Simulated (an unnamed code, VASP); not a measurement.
MgO2 in VASP and in the unnamed code

```
CELL_PARAMETERS angstrom
1.54057 0.88945 3.35422
-1.54057 0.88945 3.35422
0.00000 -1.77890 3.35422
ATOMIC_POSITIONS crystal
Mg 0.00000 0.00000 0.00000
O 0.42879 0.42879 0.42879
O 0.57121 0.57121 0.57121
```

Change from the starting cell: strain -0.040 along x and y, -0.040 along z, atoms carried along.

Alike in both runs: task single point; functional PBEsol; k mesh 12 × 12 × 12; occupations gaussian, width 0.05 eV; no spin polarisation.

|  | VASP | unnamed code |
| --- | --- | --- |
| version | VASP 6.6.1 | unnamed code |
| potentials or method | VASP PAW PBE potentials, release 64 (Mg_sv, O) | scalar-relativistic, plane waves, PAW |
| plane-wave cutoff (eV) | 840 | 420 |
| valence electrons in the cell | 22 | 22 |

|  | VASP | unnamed code | unnamed code less VASP |
| --- | --- | --- | --- |
| gap on the k mesh at the Fermi level (eV) | 2.99 | 3.03 | +0.034 |
| least direct gap on the mesh (eV) | 2.99 | 3.03 | +0.034 |
| pressure (GPa) | 14.9 | 14.3 | -0.62 |
| traceless stress, the component that is largest in VASP (GPa) | 6.75 | 5.71 | -1.040 |
| rms of the force components (eV/Å) | 0.234 | 0.158 | -0.0753 |

VASP's potentials were made for PBE, not for PBEsol. Atom by atom the forces differ by 0.075 eV/Å (rms over components).

Run times:

|  | VASP | unnamed code |
| --- | --- | --- |
| wall time | not given | 2 s |
| run on | 1 core | 1 thread |
| processor | Intel Xeon Platinum 8559C (Emerald Rapids) | not recorded |
| launch command | `mpirun -np 1 vasp_std > vasp.out` | `dft run input.yaml --threads 1 --pin off --max-ram 1228MiB --backend cpu --events-out ev --progress --plain --runs-dir out` |

Each time is that of a single run on a shared host, so it is rough. A time includes anything else that the run computed. The unnamed code was a development build. These times show the scale of the cost.
